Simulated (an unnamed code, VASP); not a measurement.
Two plane-wave programs on WSe2

```
CELL_PARAMETERS angstrom
3.30309 0.00000 0.00000
-1.65154 2.86056 0.00000
0.00000 0.00000 21.56000
ATOMIC_POSITIONS crystal
Se 0.66667 0.33333 0.34906
Se 0.66667 0.33333 0.50291
W 0.33333 0.66667 0.42592
```

Alike in both runs: task single point; functional PBEsol; dispersion D4; k mesh 12 × 12 × 1; occupations gaussian, width 0.04 eV; no spin polarisation.

|  | VASP | unnamed code |
| --- | --- | --- |
| version | VASP 6.6.1 | unnamed code |
| potentials or method | VASP PAW PBE potentials, release 64 (Se, W_sv), cutoff 400 eV | scalar-relativistic, plane waves, PAW |
| valence electrons in the cell | 26 | 46 |

```csv
,VASP,unnamed code,unnamed code less VASP
gap on the k mesh at the Fermi level (eV),1.55,1.56,+0.004
least direct gap on the mesh (eV),1.55,1.56,+0.004
rms of the force components (eV/Å),0.028,0.018,-0.0104
```

VASP's potentials were made for PBE, not for PBEsol, and the unnamed code warns of the same on its side. VASP's potentials hold 26 valence electrons a cell and the unnamed code's 46, so a difference there can come from the potentials and not from the codes. The unnamed code's warnings: xc potential rough in thin density.

Spin-orbit coupling is off throughout.

How long it took:

|  | VASP | unnamed code |
| --- | --- | --- |
| wall time | not given | 11 s |
| run on | 1 core | 2 threads |
| processor | AMD EPYC 9R45 (Zen 5) | Arm Neoverse V2 |
| launch command | `mpirun -np 1 vasp_std > vasp.out` | `dft run input.yaml --threads 2 --pin off --max-ram 5120MiB --backend cpu --events-out ev --progress --plain --runs-dir out` |

Each time is that of a single run on a host shared with other jobs, which can slow it. A time includes anything else that the run computed. The unnamed code was a development build.
